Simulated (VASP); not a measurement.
# HC8 in VASP: single point with PBE+D3(BJ)

Aim: the single point of HC8 with PBE+D3(BJ).

Everything below comes from runs of VASP 6.6.1. Logs are shortened: lines on timing, memory, paths and dates and some standing lists are left out, and cuts for length are marked.

## Step 1: The cell of the first run

The cell holds a slab with vacuum, 9 atoms: a = 4.931 Å, b = 4.931 Å, c = 17.000 Å, α = 90.00°, β = 90.00°, γ = 120.00°.

## Step 2: Single point, PBE+D3(BJ), collinear spin

Contents of INCAR:

```
PREC     = Accurate       # precision mode
ENCUT    = 520            # plane-wave cutoff, eV
EDIFF    = 1E-6           # SCF threshold, eV
ISMEAR   = 0              # smearing method
SIGMA    = 0.1            # smearing width, eV
LREAL    = False          # projectors in reciprocal space
LASPH    = True           # aspherical terms in the spheres
NELM     = 150            # most SCF steps
ALGO     = Normal         # electronic algorithm
ISIF     = 2              # what is computed and relaxed
LWAVE    = False          # write WAVECAR
LCHARG   = False          # write CHGCAR
ISPIN    = 2              # spin polarisation
MAGMOM   = 0 0 0 0 0 0 0 0 1 # initial moments
LORBIT   = 11             # projections on sites
LDIPOL   = True         
IDIPOL   = 3            
DIPOL    = 0.5 0.5 0.246
GGA      = PE             # functional
IVDW     = 12             # dispersion correction
NBANDS   = 30             # bands
```

Contents of KPOINTS:

```
Automatic mesh
0
Gamma
  6 6 1
```

Contents of POSCAR:

```
HC8
1.0
    4.9313048824     -0.0000000001      0.0000000000
   -2.4656524412      4.2706353020      0.0000000000
    0.0000000000      0.0000000000     17.0000331944
C H
8 1
Direct
    0.3333333333      0.1666666667      0.2352956108
    0.3333333333      0.6666666667      0.2352956108
    0.8333333333      0.1666666667      0.2352956108
    0.8333333333      0.6666666667      0.2352956108
    0.1666666667      0.3333333333      0.2352936582
    0.1666666667      0.8333333333      0.2352936582
    0.6666666667      0.3333333333      0.2352936582
    0.6666666667      0.8333333333      0.2352936582
    0.5000000000      0.1666666667      0.3311777765
```

Potentials or basis: VASP PAW PBE potentials, release 64 (C, H).

The run is started by

```console
$ cat potpaw_PBE.64/C/POTCAR potpaw_PBE.64/H/POTCAR > POTCAR
$ mpirun -np 1 vasp_std > vasp.out
```

OUTCAR:

```text
PREC = Accurate
   ENCUT = 520
   EDIFF = 1E-6
   ISMEAR = 0
   LREAL = False
   LASPH = True
   NELM = 150
   ISIF = 2
   ISPIN = 2
   LORBIT = 11
   GGA = PE
   IVDW = 12
 IVDW          = 12

 ion  position               nearest neighbor table
   1  0.333  0.167  0.235-   5 1.42   7 1.42   6 1.42
   2  0.333  0.667  0.235-   6 1.42   8 1.42   5 1.42
   3  0.833  0.167  0.235-   7 1.42   5 1.42   8 1.42
   4  0.833  0.667  0.235-   8 1.42   6 1.42   7 1.42
   5  0.167  0.333  0.235-   1 1.42   3 1.42   2 1.42
   6  0.167  0.833  0.235-   2 1.42   4 1.42   1 1.42
   7  0.667  0.333  0.235-   3 1.42   1 1.42   4 1.42
   8  0.667  0.833  0.235-   4 1.42   2 1.42   3 1.42
   9  0.500  0.167  0.331-

  LATTYP: Found a hexagonal cell.
 ALAT       =     4.9313048824
 C/A-ratio  =     3.4473701383

  Lattice vectors:

 A1 = (   4.9313048824,  -0.0000000001,   0.0000000000)
 A2 = (  -2.4656524412,   4.2706353020,   0.0000000000)
 A3 = (   0.0000000000,   0.0000000000,  17.0000331944)

Analysis of symmetry for initial positions (statically):
=====================================================================
 Subroutine PRICEL returns:
 Original cell was already a primitive cell.

 Routine SETGRP: Setting up the symmetry group for a
 hexagonal supercell.

 Subroutine GETGRP returns: Found  2 space group operations
 (whereof  1 operations were pure point group operations)
 out of a pool of 24 trial point group operations.

The static configuration has the point symmetry C_1 .
 The point group associated with its full space group is C_1h.

Analysis of symmetry for dynamics (positions and initial velocities):
=====================================================================
 Subroutine PRICEL returns:
 Original cell was already a primitive cell.

 Routine SETGRP: Setting up the symmetry group for a
 hexagonal supercell.

 Subroutine GETGRP returns: Found  2 space group operations
 (whereof  1 operations were pure point group operations)
 out of a pool of 24 trial point group operations.

The dynamic configuration has the point symmetry C_1 .
 The point group associated with its full space group is C_1h.

Analysis of structural, dynamic, and magnetic symmetry:
=====================================================================
 Subroutine PRICEL returns:
 Original cell was already a primitive cell.

 Routine SETGRP: Setting up the symmetry group for a
 hexagonal supercell.

 Subroutine GETGRP returns: Found  2 space group operations
 (whereof  1 operations were pure point group operations)
 out of a pool of 24 trial point group operations.

The overall configuration has the point symmetry C_1 .
 The point group associated with its full space group is C_1h.

 Subroutine INISYM returns: Found  2 space group operations
 (whereof  1 operations are pure point group operations),
 and found     1 'primitive' translations

----------------------------------------------------------------------------------------

                                     Primitive cell

  volume of cell :     358.0174

  direct lattice vectors                    reciprocal lattice vectors
     4.931304882 -0.000000000  0.000000000     0.202786083  0.117078599  0.000000000
    -2.465652441  4.270635302  0.000000000     0.000000000  0.234157199  0.000000000
     0.000000000  0.000000000 17.000033194     0.000000000  0.000000000  0.058823415

  length of vectors
     4.931304882  4.931304882 17.000033194     0.234157199  0.234157199  0.058823415

  position of ions in fractional coordinates (direct lattice)
     0.333333333  0.166666667  0.235295611
     0.333333333  0.666666667  0.235295611
     0.833333333  0.166666667  0.235295611
     0.833333333  0.666666667  0.235295611
     0.166666667  0.333333333  0.235293658
     0.166666667  0.833333333  0.235293658
     0.666666667  0.333333333  0.235293658
     0.666666667  0.833333333  0.235293658
     0.500000000  0.166666667  0.331177776

  ion indices of the primitive-cell ions
   primitive index   ion index
[... 61 lines left out ...]
   ISTART =      0    job   : 0-new  1-cont  2-samecut
   ICHARG =      2    charge: 1-file 2-atom 10-const
   ISPIN  =      2    spin polarized calculation?
   LNONCOLLINEAR =      F non collinear calculations
   LSORBIT =      F    spin-orbit coupling
   LASPH  =      T    aspherical Exc in radial PAW
   ENCUT  =  520.0 eV  38.22 Ry    6.18 a.u.   9.17  9.17 31.61*2*pi/ulx,y,z
   NELM   =    150;   NELMIN=  2; NELMDL= -5     # of ELM steps
   EDIFF  = 0.1E-05   stopping-criterion for ELM
   LREAL  =      F    real-space projection
   EDIFFG = 0.1E-04   stopping-criterion for IOM
   NSW    =      0    number of steps for IOM
   IBRION =     -1    ionic relax: 0-MD 1-quasi-New 2-CG
   NFREE  =      0    steps in history (QN), initial steepest desc. (CG)
   ISIF   =      2    stress and relaxation
   ISYM   =      2    0-nonsym 1-usesym 2-fastsym
   POTIM  = 0.5000    time-step for ionic-motion
   TEBEG  =    0.0;   TEEND  =   0.0 temperature during run
   PSTRESS=    0.0 pullay stress
   NELECT =      33.0000    total number of electrons
   NUPDOWN=      -1.0000    fix difference up-down
   EMIN   =  10.00;   EMAX   =-10.00  energy-range for DOS
   EFERMI =   0.00;   METHOD = LEGACY
   ISMEAR =     0;   SIGMA  =   0.10  broadening in eV -4-tet -1-fermi 0-gaus
   EFERMI_NEDOS =   21; number of points for ismear=-14 and -15
   IALGO  =     38    algorithm
   IMIX   =      4    mixing-type and parameters
     AMIX     =   0.40;   BMIX     =  1.00
     AMIX_MAG =   1.60;   BMIX_MAG =  1.00
  volume/ion in A,a.u.               =      39.78       268.45
  Fermi-wavevector in a.u.,A,eV,Ry     =   0.739511  1.397474  7.440711  0.546877
  Thomas-Fermi vector in A             =   1.833692
   LORBIT       =     11    0 simple, 1 ext, 2 COOP (PROOUT), +10 PAW based schemes
   GGA     = PE    functional components
   LHFCALC =     F    Hartree Fock is set to
   AEXX    =    0.0000 exact exchange contribution
   IVDW    =    12    specifies the selected vdW correction
   LEPSILON=     F    determine dielectric tensor
   LRPA    =     F    only Hartree local field effects (RPA)
 spin polarized calculation
 Gauss-broadening in eV      SIGMA  =   0.10
  energy-cutoff  :      520.00
  volume of cell :      358.02
 maximum number of plane-waves:      9678
 NGX is ok and might be reduce to    40

 dipolmoment           0.000000      0.000000     -0.011037 electrons x Angstroem

 number of electron      32.9999998 magnetization       0.9074252

 dipolmoment           0.000000      0.000000      0.070867 electrons x Angstroem

 Free energy of the ion-electron system (eV)
  ---------------------------------------------------
  ext. energy  EPLUGINS =         0.00000000
  ---------------------------------------------------
  free energy    TOTEN  =       -74.42148703 eV

  energy without entropy =      -74.41711832  energy(sigma->0) =      -74.41930268

 E-fermi :  -2.6766     XC(G=0):  -2.7310

 val. band max:       -2.6952055355   @ k =   0.3333   0.1667   0.0000
 cond. band min:      -2.1113972848   @ k =   0.3333   0.3333   0.0000
 fundamental gap:      0.5838082506
 Fermi energy:        -2.6766387442

 spin component 1

 k-point     1 :       0.0000    0.0000    0.0000
  band No.  band energies     occupation
      1     -22.3343      1.00000
      2     -17.2048      1.00000
      3     -17.0665      1.00000
      4     -16.9911      1.00000
      5     -16.0777      1.00000
      6     -16.0122      1.00000
[... 392 lines left out ...]
     27       4.4348      0.00000
     28       4.8156      0.00000
 Fermi energy:        -2.6766387442

 spin component 2

 k-point     1 :       0.0000    0.0000    0.0000
  band No.  band energies     occupation
      1     -22.2929      1.00000
      2     -17.1585      1.00000
      3     -17.0273      1.00000
      4     -16.9485      1.00000
      5     -16.0323      1.00000
      6     -15.9838      1.00000
[... 392 lines left out ...]
     27       4.8614      0.00000
     28       4.9060      0.00000
 [bands above 28 left out]

------------------------ aborting loop because EDIFF is reached ----------------------------------------

 vacuum level on the upper side and lower side of the slab       (xc-potential included)         0.269        -0.295

 Edisp (eV)   -0.80566

 E8    (eV) :    -0.2456

  FORCE on cell =-STRESS in cart. coord.  units (eV):
  Direction    XX          YY          ZZ          XY          YZ          ZX
  --------------------------------------------------------------------------------------
  -------------------------------------------------------------------------------------
  Total       1.47272     0.76046     1.14929     0.61683     0.18260    -0.10542
  in kB       6.59064     3.40318     5.14322     2.76042     0.81716    -0.47179
  external pressure =        5.05 kB  Pullay stress =        0.00 kB

 VOLUME and BASIS-vectors are now :
 -----------------------------------------------------------------------------
  energy-cutoff  :      520.00
  volume of cell :      358.02
      direct lattice vectors                 reciprocal lattice vectors
     4.931304882 -0.000000000  0.000000000     0.202786083  0.117078599  0.000000000
    -2.465652441  4.270635302  0.000000000     0.000000000  0.234157199  0.000000000
     0.000000000  0.000000000 17.000033194     0.000000000  0.000000000  0.058823415

 POSITION                                       TOTAL-FORCE (eV/Angst)
 -----------------------------------------------------------------------------------
      1.23283      0.71177      4.00003        -0.606151     -0.225781      0.051268
     -0.00000      2.84709      4.00003        -0.058664      0.071133      0.035027
      3.69848      0.71177      4.00003         0.389802     -0.160545     -0.301455
      2.46565      2.84709      4.00003         0.081591      0.128833     -0.154939
      0.00000      1.42355      4.00000        -0.152369     -0.006243     -0.154939
     -1.23283      3.55886      4.00000        -0.055865     -0.417851     -0.301455
      2.46565      1.42355      4.00000         0.498608      0.412052      0.051268
      1.23283      3.55886      4.00000        -0.032271      0.086371      0.035027
      2.05471      0.71177      5.63003        -0.064681      0.112031      0.740196
 -----------------------------------------------------------------------------------
    total drift:                                0.000070      0.000106     -0.000690

  FREE ENERGIE OF THE ION-ELECTRON SYSTEM (eV)
  ---------------------------------------------------
  free  energy   TOTEN  =       -75.2271512563 eV

  energy  without entropy=      -75.2227825537  energy(sigma->0) =      -75.22496691

 vacuum level on the upper side and lower side of the slab         2.172         1.597

 total charge

# of ion       s       p       d       tot
------------------------------------------
    1        0.867   1.777   0.000   2.644
    2        0.863   1.786   0.000   2.648
    3        0.863   1.788   0.000   2.650
    4        0.861   1.792   0.000   2.653
    5        0.861   1.792   0.000   2.653
    6        0.863   1.788   0.000   2.650
    7        0.867   1.777   0.000   2.644
    8        0.863   1.786   0.000   2.648
    9        0.413   0.007   0.000   0.420
--------------------------------------------------
tot          7.319  14.293   0.000  21.612

 magnetization (x)

# of ion       s       p       d       tot
------------------------------------------
    1        0.005   0.005   0.000   0.010
    2        0.000   0.010   0.000   0.010
    3        0.002   0.015   0.000   0.017
    4        0.001   0.018   0.000   0.019
    5        0.001   0.018   0.000   0.019
    6        0.002   0.015   0.000   0.017
    7        0.005   0.005   0.000   0.010
    8        0.000   0.010   0.000   0.010
    9        0.290   0.001   0.000   0.291
--------------------------------------------------
tot          0.306   0.096   0.000   0.402
```

It took 17 min on 1 thread of Intel Xeon 8481C, shared host; peak memory 0.72 GiB.

What came out:

```
Free energy                                           : -75.2272 eV
Largest force                                         : 0.751 eV/Å
Net moment                                            : 0.91 μB per cell
Site moments                                          : C +0.01, +0.02 (each value once); H +0.29 μB
Valence electrons inside the program's atomic spheres : C 2.64, 2.65 (each value once); H 0.42
Dispersion energy per atom                            : -0.090 eV
```

Forces in eV/Å, atoms in the order of the input:
```
C   -0.606 -0.226  0.051
C   -0.059  0.071  0.035
C    0.390 -0.161 -0.301
C    0.082  0.129 -0.155
C   -0.152 -0.006 -0.155
C   -0.056 -0.418 -0.301
C    0.499  0.412  0.051
C   -0.032  0.086  0.035
H   -0.065  0.112  0.740
```

Levels at points of the mesh, in eV from the Fermi level:
Spin up:
```tsv
k point	band 13	band 14	band 15	band 16	band 17	band 18	band 19	band 20	band 21	band 22
(0.00, 0.00, 0.00)	-3.13	-3.12	-2.53	-2.40	-0.81	1.50	1.54	1.93	3.72	4.52
(0.50, 0.00, 0.00)	-5.17	-5.12	-3.54	-2.82	-0.12	2.60	2.73	5.13	5.67	6.00
(0.00, 0.50, 0.00)	-5.23	-5.07	-3.33	-2.90	-0.39	2.66	2.80	5.11	5.68	5.98
```
Spin down:
```
           k point  band 14  band 15  band 16  band 17  band 18  band 19
(0.00, 0.00, 0.00)    -2.93    -2.45    -2.30     0.69     1.56     1.63
(0.50, 0.00, 0.00)    -5.10    -3.19    -2.72     2.27     2.66     2.84
(0.00, 0.50, 0.00)    -5.05    -3.01    -2.81     1.74     2.75     3.20
```

Caveat: a moment this small can come from the mesh or the smearing.
